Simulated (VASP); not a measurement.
A run of VASP 6.6.1 is set up as follows.

File INCAR:

```
SYSTEM = LaO3
PREC = Accurate
ENCUT = 520
EDIFF = 1E-6
ISMEAR = -1
SIGMA = 0.06122561905347299
LREAL = .False.
LASPH = .True.
NELM = 60
ALGO = Normal
ISIF = 2
LWAVE = .False.
LCHARG = .False.
GGA = PE
NBANDS = 22
```

File KPOINTS:

```
Automatic mesh
0
Gamma
  12 12 12
  0 0 0
```

File POSCAR:

```
LaO3
1.0
    4.4610834789      0.0000000000      0.0000000000
    0.0000000000      4.4610834789      0.0000000000
    0.0000000000      0.0000000000      4.4610834789
La O
1 3
Direct
    0.0000000000      0.0000000000      0.0000000000
    0.5000000000      0.0000000000      0.0000000000
    0.0000000000      0.5000000000      0.0000000000
    0.0000000000      0.0000000000      0.5000000000
```

Potentials or basis: VASP PAW PBE potentials, release 64 (La, O).

Run with:

```console
$ cat potpaw_PBE.64/La/POTCAR potpaw_PBE.64/O/POTCAR > POTCAR
$ mpirun -np 1 vasp_std > vasp.out
```

Estimate the band gap on the k mesh.

zero (an odd number of electrons rules out a gap without spin polarisation).

What does it give for the pressure?

0.8 GPa.

Caveat: spin-orbit coupling is left out, which moves the levels of the heavy elements; an odd number of electrons without spin polarisation forces a metal; a magnetic or distorted state may lie lower.

Cost: the PBE single point behind this (4 atoms in its input) needed 74 s on one MPI rank of Intel Xeon 6975P-C (Granite Rapids). The host was shared with other jobs, which can slow a run.
